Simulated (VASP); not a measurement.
# WSeS in VASP: single point with PBEsol+D4

Aim: the single point of WSeS with PBEsol+D4.

All numbers are computed with VASP 6.6.1; they aren't measurements. Logs are shortened: lines on timing, memory, paths and dates and some standing lists are left out, and cuts for length are marked.

**1. The cell of the first run**

The cell holds a slab with vacuum, 3 atoms: a = 3.187 Å, b = 3.187 Å, c = 24.600 Å, α = 90.00°, β = 90.00°, γ = 120.00°.

**2. Single point, PBEsol+D4**

The input, INCAR:

```
ALGO = Normal ; DIPOL = 0.5 0.5 0.623
EDIFF = 1E-6 ; ENCUT = 400
GGA = PS ; GGA_COMPAT = F
IDIPOL = 3 ; ISIF = 2
ISMEAR = 0 ; IVDW = 13
LASPH = T ; LCHARG = F
LDIPOL = T ; LREAL = F
LWAVE = F ; NBANDS = 20
NELM = 120 ; NELMDL = -8
PREC = Accurate ; SIGMA = 0.04
```

The input, KPOINTS:

```
k-points
0
Gamma
  12 12 1
```

The input, POSCAR:

```
WSeS
1.0
    3.1874516748      0.0000000000      0.0000000000
   -1.5937258374      2.7604141237      0.0000000000
    0.0000000000      0.0000000000     24.6000000000
S W Se
1 1 1
Direct
    0.3333333333      0.6666666667      0.5582261857
    0.0000000000      0.0000000000      0.6207165937
    0.3333333333      0.6666666667      0.6902866344
```

Potentials or basis: VASP PAW PBE potentials, release 64 (S, W_sv, Se).

Launch:

```
$ cat potpaw_PBE.64/S/POTCAR potpaw_PBE.64/W_sv/POTCAR potpaw_PBE.64/Se/POTCAR > POTCAR
$ mpirun -np 1 vasp_std > vasp.out
```

OUTCAR:

```text
EDIFF = 1E-6
   ENCUT = 400
   GGA = PS
   ISIF = 2
   ISMEAR = 0
   IVDW = 13
   LASPH = T
   LREAL = F
   NELM = 120
   NELMDL = -8
   PREC = Accurate

 ion  position               nearest neighbor table
   1  0.333  0.667  0.558-   2 2.40   2 2.40   2 2.40
   2  0.000  0.000  0.621-   1 2.40   1 2.40   1 2.40   3 2.51   3 2.51   3 2.51
   3  0.333  0.667  0.690-   2 2.51   2 2.51   2 2.51

  LATTYP: Found a hexagonal cell.
 ALAT       =     3.1874516748
 C/A-ratio  =     7.7177640667

  Lattice vectors:

 A1 = (   3.1874516748,   0.0000000000,   0.0000000000)
 A2 = (  -1.5937258374,   2.7604141237,   0.0000000000)
 A3 = (   0.0000000000,   0.0000000000,  24.6000000000)

Analysis of symmetry for initial positions (statically):
=====================================================================
 Subroutine PRICEL returns:
 Original cell was already a primitive cell.

 Routine SETGRP: Setting up the symmetry group for a
 hexagonal supercell.

 Subroutine GETGRP returns: Found  6 space group operations
 (whereof  6 operations were pure point group operations)
 out of a pool of 24 trial point group operations.

The static configuration has the point symmetry C_3v.

Analysis of symmetry for dynamics (positions and initial velocities):
=====================================================================
 Subroutine PRICEL returns:
 Original cell was already a primitive cell.

 Routine SETGRP: Setting up the symmetry group for a
 hexagonal supercell.

 Subroutine GETGRP returns: Found  6 space group operations
 (whereof  6 operations were pure point group operations)
 out of a pool of 24 trial point group operations.

The dynamic configuration has the point symmetry C_3v.

 Subroutine INISYM returns: Found  6 space group operations
 (whereof  6 operations are pure point group operations),
 and found     1 'primitive' translations

----------------------------------------------------------------------------------------

                                     Primitive cell

  volume of cell :     216.4477

  direct lattice vectors                    reciprocal lattice vectors
     3.187451675  0.000000000  0.000000000     0.313730247  0.181132242  0.000000000
    -1.593725837  2.760414124  0.000000000     0.000000000  0.362264485  0.000000000
     0.000000000  0.000000000 24.600000000     0.000000000  0.000000000  0.040650407

  length of vectors
     3.187451675  3.187451675 24.600000000     0.362264485  0.362264485  0.040650407

  position of ions in fractional coordinates (direct lattice)
     0.333333333  0.666666667  0.558226186
     0.000000000  0.000000000  0.620716594
     0.333333333  0.666666667  0.690286634

  ion indices of the primitive-cell ions
   primitive index   ion index
                 1           1
                 2           2
                 3           3

----------------------------------------------------------------------------------------

 KPOINTS: k-points

Automatic generation of k-mesh.
 Grid dimensions read from file:
 generate k-points for:   12   12    1

 Generating k-lattice:

  Cartesian coordinates                     Fractional coordinates (reciprocal lattice)
     0.026144187  0.015094354  0.000000000     0.083333333  0.000000000  0.000000000
     0.000000000  0.030188707  0.000000000     0.000000000  0.083333333  0.000000000
     0.000000000  0.000000000  0.040650407     0.000000000  0.000000000  1.000000000

  Length of vectors
     0.030188707  0.030188707  0.040650407

  Shift w.r.t. Gamma in fractional coordinates (k-lattice)
     0.000000000  0.000000000  0.000000000

 Subroutine IBZKPT returns following result:
 ===========================================

 Found     19 irreducible k-points:

 Following reciprocal coordinates:
            Coordinates               Weight
  0.000000  0.000000  0.000000      1.000000
  0.083333 -0.000000  0.000000      6.000000
  0.166667 -0.000000  0.000000      6.000000
  0.250000  0.000000  0.000000      6.000000
  0.333333  0.000000  0.000000      6.000000
  0.416667  0.000000  0.000000      6.000000
[... 11 lines left out ...]
  0.333333  0.250000  0.000000     12.000000
  0.333333  0.333333  0.000000      2.000000
   k-points           NKPTS =     19   k-points in BZ     NKDIM =     19   number of bands    NBANDS=     20
   number of dos      NEDOS =    301   number of ions     NIONS =      3
   total plane-waves  NPLWV =  92160
   dimension x,y,z NGX =    24 NGY =   24 NGZ =  160
   dimension x,y,z NGXF=    48 NGYF=   48 NGZF=  320
   ions per type =               1   1   1
   NGX,Y,Z   is equivalent  to a cutoff of  12.52, 12.52, 10.81 a.u.
   NGXF,Y,Z  is equivalent  to a cutoff of  25.04, 25.04, 21.63 a.u.
 SYSTEM =  unknown system
   PREC   = accura    normal or accurate (medium, high low for compatibility)
   ISTART =      0    job   : 0-new  1-cont  2-samecut
   ICHARG =      2    charge: 1-file 2-atom 10-const
   ISPIN  =      1    spin polarized calculation?
   LNONCOLLINEAR =      F non collinear calculations
   LSORBIT =      F    spin-orbit coupling
   LASPH  =      T    aspherical Exc in radial PAW
   ENCUT  =  400.0 eV  29.40 Ry    5.42 a.u.   5.20  5.20 40.12*2*pi/ulx,y,z
   NELM   =    120;   NELMIN=  2; NELMDL= -8     # of ELM steps
   EDIFF  = 0.1E-05   stopping-criterion for ELM
   LREAL  =      F    real-space projection
   EDIFFG = 0.1E-04   stopping-criterion for IOM
   NSW    =      0    number of steps for IOM
   IBRION =     -1    ionic relax: 0-MD 1-quasi-New 2-CG
   NFREE  =      0    steps in history (QN), initial steepest desc. (CG)
   ISIF   =      2    stress and relaxation
   ISYM   =      2    0-nonsym 1-usesym 2-fastsym
   POTIM  = 0.5000    time-step for ionic-motion
   TEBEG  =    0.0;   TEEND  =   0.0 temperature during run
   PSTRESS=    0.0 pullay stress
   NELECT =      26.0000    total number of electrons
   NUPDOWN=      -1.0000    fix difference up-down
   EMIN   =  10.00;   EMAX   =-10.00  energy-range for DOS
   EFERMI =   0.00;   METHOD = LEGACY
   ISMEAR =     0;   SIGMA  =   0.04  broadening in eV -4-tet -1-fermi 0-gaus
   EFERMI_NEDOS =   21; number of points for ismear=-14 and -15
   IALGO  =     38    algorithm
   IMIX   =      4    mixing-type and parameters
     AMIX     =   0.40;   BMIX     =  1.00
     AMIX_MAG =   1.60;   BMIX_MAG =  1.00
  volume/ion in A,a.u.               =      72.15       486.89
  Fermi-wavevector in a.u.,A,eV,Ry     =   0.807759  1.526443  8.877449  0.652474
  Thomas-Fermi vector in A             =   1.916438
   LORBIT       =      0    0 simple, 1 ext, 2 COOP (PROOUT), +10 PAW based schemes
   GGA     = PS    functional components
   LHFCALC =     F    Hartree Fock is set to
   AEXX    =    0.0000 exact exchange contribution
   IVDW    =    13    specifies the selected vdW correction
   LEPSILON=     F    determine dielectric tensor
   LRPA    =     F    only Hartree local field effects (RPA)
 non-spin polarized calculation
 Gauss-broadening in eV      SIGMA  =   0.04
  energy-cutoff  :      400.00
  volume of cell :      216.45
 maximum number of plane-waves:      3961
 NGX is ok and might be reduce to    24
   NGX = 11   NGY = 11   NGZ = 81

 dipolmoment           0.000000      0.000000      0.000019 electrons x Angstroem

 number of electron      26.0000000 magnetization

 dipolmoment           0.000000      0.000000     -0.033249 electrons x Angstroem

 Free energy of the ion-electron system (eV)
  ---------------------------------------------------
  ext. energy  EPLUGINS =         0.00000000
  ---------------------------------------------------
  free energy    TOTEN  =       -24.20820252 eV

  energy without entropy =      -24.20820252  energy(sigma->0) =      -24.20820252

 E-fermi :  -2.0477     XC(G=0):  -3.2625

 val. band max:       -2.3620447342   @ k =   0.3333   0.3333   0.0000
 cond. band min:      -0.5574976153   @ k =   0.1667   0.1667   0.0000
 fundamental gap:      1.8045471190
 Fermi energy:        -2.0476697160

 k-point     1 :       0.0000    0.0000    0.0000
  band No.  band energies     occupation
      1     -76.2284      2.00000
      2     -40.5186      2.00000
      3     -40.3220      2.00000
      4     -40.3220      2.00000
      5     -17.3541      2.00000
      6     -15.7763      2.00000
[... 12 lines left out ...]
     19       2.9269      0.00000
     20       3.0850      0.00000

 k-point     2 :       0.0833   -0.0000    0.0000
  band No.  band energies     occupation
      1     -76.2273      2.00000
      2     -40.5144      2.00000
      3     -40.3447      2.00000
      4     -40.3273      2.00000
      5     -17.2370      2.00000
      6     -15.7230      2.00000
[... 12 lines left out ...]
     19       3.1858      0.00000
     20       3.2308      0.00000

 k-point     3 :       0.1667   -0.0000    0.0000
  band No.  band energies     occupation
      1     -76.2242      2.00000
      2     -40.5029      2.00000
      3     -40.4061      2.00000
      4     -40.3416      2.00000
      5     -16.9015      2.00000
      6     -15.5712      2.00000
[... 12 lines left out ...]
     19       3.6183      0.00000
     20       3.6689      0.00000

 k-point     4 :       0.2500    0.0000    0.0000
  band No.  band energies     occupation
      1     -76.2201      2.00000
      2     -40.4894      2.00000
      3     -40.4868      2.00000
      4     -40.3611      2.00000
      5     -16.3960      2.00000
      6     -15.3469      2.00000
[... 12 lines left out ...]
     19       4.1946      0.00000
     20       4.3200      0.00000

 k-point     5 :       0.3333    0.0000    0.0000
  band No.  band energies     occupation
      1     -76.2160      2.00000
      2     -40.5708      2.00000
      3     -40.4714      2.00000
      4     -40.3806      2.00000
      5     -15.8117      2.00000
      6     -15.0973      2.00000
[... 12 lines left out ...]
     19       4.5249      0.00000
     20       4.9118      0.00000

 k-point     6 :       0.4167    0.0000    0.0000
  band No.  band energies     occupation
      1     -76.2129      2.00000
      2     -40.6299      2.00000
      3     -40.4598      2.00000
      4     -40.3947      2.00000
      5     -15.3061      2.00000
      6     -14.8916      2.00000
[... 12 lines left out ...]
     19       4.8140      0.00000
     20       5.0944      0.00000

 k-point     7 :       0.5000    0.0000    0.0000
  band No.  band energies     occupation
      1     -76.2118      2.00000
      2     -40.6513      2.00000
      3     -40.4555      2.00000
      4     -40.3999      2.00000
      5     -15.0980      2.00000
      6     -14.8079      2.00000
[... 12 lines left out ...]
     19       5.0453      0.00000
     20       5.2466      0.00000
[... 162 lines left out ...]
 k-point    15 :       0.3333    0.1667    0.0000
  band No.  band energies     occupation
      1     -76.2118      2.00000
      2     -40.6102      2.00000
      3     -40.4556      2.00000
      4     -40.4425      2.00000
      5     -15.1302      2.00000
      6     -14.7962      2.00000
[... 12 lines left out ...]
     19       5.4918      0.00000
     20       6.0582      0.00000

 k-point    16 :       0.4167    0.1667    0.0000
  band No.  band energies     occupation
      1     -76.2109      2.00000
      2     -40.6245      2.00000
      3     -40.4520      2.00000
      4     -40.4514      2.00000
      5     -14.9486      2.00000
      6     -14.7158      2.00000
[... 12 lines left out ...]
     19       5.9846      0.00000
     20       6.5231      0.00000

 k-point    17 :       0.2500    0.2500    0.0000
  band No.  band energies     occupation
      1     -76.2118      2.00000
      2     -40.5907      2.00000
      3     -40.4625      2.00000
      4     -40.4556      2.00000
      5     -15.1408      2.00000
      6     -14.7922      2.00000
[... 12 lines left out ...]
     19       5.5029      0.00000
     20       5.8399      0.00000

 k-point    18 :       0.3333    0.2500    0.0000
  band No.  band energies     occupation
      1     -76.2103      2.00000
      2     -40.5946      2.00000
      3     -40.4957      2.00000
      4     -40.4498      2.00000
      5     -14.8625      2.00000
      6     -14.6594      2.00000
[... 12 lines left out ...]
     19       5.2153      0.00000
     20       6.5334      0.00000

 k-point    19 :       0.3333    0.3333    0.0000
  band No.  band energies     occupation
      1     -76.2097      2.00000
      2     -40.5684      2.00000
      3     -40.5357      2.00000
      4     -40.4477      2.00000
      5     -14.7649      2.00000
      6     -14.6021      2.00000
[... 12 lines left out ...]
     19       4.5976      0.00000
     20       6.8175      0.00000

------------------------ aborting loop because EDIFF is reached ----------------------------------------

 vacuum level on the upper side and lower side of the slab       (xc-potential included)        -0.345         0.324

  DFT-D4 for vdW energy calculation

  Edisp (eV):   -0.55608

  FORCE on cell =-STRESS in cart. coord.  units (eV):
  Direction    XX          YY          ZZ          XY          YZ          ZX
  --------------------------------------------------------------------------------------
  -------------------------------------------------------------------------------------
  Total       0.16022     0.16022     0.15432    -0.00000    -0.00000     0.00000
  in kB       1.18595     1.18595     1.14227    -0.00000    -0.00000     0.00000
  external pressure =        1.17 kB  Pullay stress =        0.00 kB

 VOLUME and BASIS-vectors are now :
 -----------------------------------------------------------------------------
  energy-cutoff  :      400.00
  volume of cell :      216.45
      direct lattice vectors                 reciprocal lattice vectors
     3.187451675  0.000000000  0.000000000     0.313730247  0.181132242  0.000000000
    -1.593725837  2.760414124  0.000000000     0.000000000  0.362264485  0.000000000
     0.000000000  0.000000000 24.600000000     0.000000000  0.000000000  0.040650407

 POSITION                                       TOTAL-FORCE (eV/Angst)
 -----------------------------------------------------------------------------------
     -0.00000      1.84028     13.73236         0.000000     -0.000000     -0.042881
      0.00000      0.00000     15.26963        -0.000000      0.000000     -0.019952
     -0.00000      1.84028     16.98105         0.000000     -0.000000      0.062833
 -----------------------------------------------------------------------------------
    total drift:                                0.000000     -0.000000      0.000286

  FREE ENERGIE OF THE ION-ELECTRON SYSTEM (eV)
  ---------------------------------------------------
  free  energy   TOTEN  =       -24.7642800995 eV

  energy  without entropy=      -24.7642800995  energy(sigma->0) =      -24.76428010

 vacuum level on the upper side and lower side of the slab         2.654         3.349
```

It took 2.4 min on 1 thread of Intel Xeon 8481C, shared host; peak memory 0.32 GiB.

What came out:

| Item | Value |
| --- | --- |
| Free energy | -24.7643 eV |
| Largest force | 0.063 eV/Å |
| Band gap on the k mesh | 1.80 eV (least direct gap 1.91 eV) |
| Dispersion energy per atom | -0.185 eV |

Forces on the atoms (eV/Å):
```
S    0.000  0.000 -0.043
W    0.000  0.000 -0.020
Se   0.000  0.000  0.063
```

Levels at points of the mesh, in eV from the valence-band top:
| k point | band 9 | band 10 | band 11 | band 12 | band 13 | band 14 | band 15 | band 16 | band 17 | band 18 |
| --- | --- | --- | --- | --- | --- | --- | --- | --- | --- | --- |
| (0.00, 0.00, 0.00) | -2.66 | -2.37 | -1.18 | -1.18 | -0.21 | 3.09 | 3.09 | 3.38 | 3.38 | 4.56 |
| (0.50, 0.00, 0.00) | -4.36 | -3.22 | -2.22 | -0.96 | -0.88 | 2.88 | 3.12 | 3.95 | 4.77 | 4.97 |

Caveat: the PAW data sets were made with another functional, which shifts forces and pressure a little; spin-orbit coupling is left out, which moves the levels of the heavy elements.
